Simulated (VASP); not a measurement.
NbP, 4 atoms in the cell. It takes space group P6_3/mmc (No. 194, hexagonal). The conventional cell has a = 3.316 Å, b = 3.316 Å, c = 6.716 Å, α = 90.00°, β = 90.00°, γ = 120.00°. Within 3.4 Å of Nb (site symmetry -3m) lie 6 P at 2.55 Å and 8 Nb at 3.32 to 3.36 Å. Within 3.4 Å of P (site symmetry -6m2) lie 6 Nb at 2.55 Å and 6 P at 3.32 Å. 

- Program: VASP 6.6.1
- Task: single point
- Functional: PBE
- Potentials or basis: VASP PAW PBE potentials, release 64 (Nb_sv, P)
- Cutoff: 500 eV
- k mesh: 10 × 10 × 8
- Occupations: tetrahedron
- Spin: no spin polarisation
- Dipole correction: no
- Further INCAR settings: ALGO = Normal; EDIFF = 1e-06; NBANDS = 26

Potentials or basis: VASP PAW PBE potentials, release 64 (Nb_sv, P).

Command:

```sh
$ cat potpaw_PBE.64/Nb_sv/POTCAR potpaw_PBE.64/P/POTCAR > POTCAR
$ mpirun -np 1 vasp_std > vasp.out
```

Hardware: 1 thread of Intel Xeon 8259CL, on a shared host.

Problem. How long does it take, and how much memory?

Solution. Run time: 2.6 min on 1 thread of Intel Xeon 8259CL (shared host), peak memory 0.24 GiB. Counts: scf iterations 14, k points 70.
